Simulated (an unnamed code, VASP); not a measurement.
## Two plane-wave programs on Rb3NaO2

```xyz
6
Lattice="4.1710 -4.8759 0.0000 4.1710 4.8759 0.0000 0.0000 0.0000 4.2720" Properties=species:S:1:pos:R:3 pbc="T T T"
Rb    4.1710    0.0000    0.0000
Rb    2.0855    2.4380    2.1360
Rb    2.0855   -2.4380    2.1360
Na    0.0000    0.0000    0.0000
O     4.1710   -2.6688    0.0000
O     4.1710    2.6688    0.0000
```

Alike in both runs: functional PBE; k mesh 6 × 6 × 8; occupations gaussian, width 0.1 eV; no spin polarisation.

The unnamed code relaxed the structure, and its values are those at the end. VASP's run is a single point on that final structure, the one shown.

|  | VASP | unnamed code |
| --- | --- | --- |
| version | VASP 6.6.1 | unnamed code |
| potentials or method | VASP PAW PBE potentials, release 64 (Rb_sv, Na_pv, O) | scalar-relativistic, plane waves, PAW |
| plane-wave cutoff (eV) | 520 | 420 |
| valence electrons in the cell | 46 | 48 |

|  | VASP | unnamed code | unnamed code less VASP |
| --- | --- | --- | --- |
| gap on the k mesh at the Fermi level (eV) | none | none | - |
| pressure (GPa) | 0.1 | 0.0 | -0.08 |

A gap of «none» marks a metal or a gap that the smearing closes. With one functional, cell and mesh, what is left measures potentials, basis and numerics. VASP's potentials hold 46 valence electrons a cell and the unnamed code's 48, so a difference there can come from the potentials and not from the codes.

Run times:

|  | unnamed code | VASP |
| --- | --- | --- |
| wall time | 259 s | not given |
| run on | 1 thread | 1 core |
| processor | Intel Xeon at 2.5 GHz (Skylake/Cascade Lake) | virtual AMD Turin |
| launch command | `dft run input.yaml --threads 1 --pin off --max-ram 2560MiB --backend cpu --events-out ev --progress --plain --runs-dir out` | `mpirun -np 1 vasp_std > vasp.out` |

Each run was timed once on a shared host, so it is rough. The unnamed code's time covers its whole relaxation, of 7 steps. The unnamed code was a development build. These times show the scale of the cost.
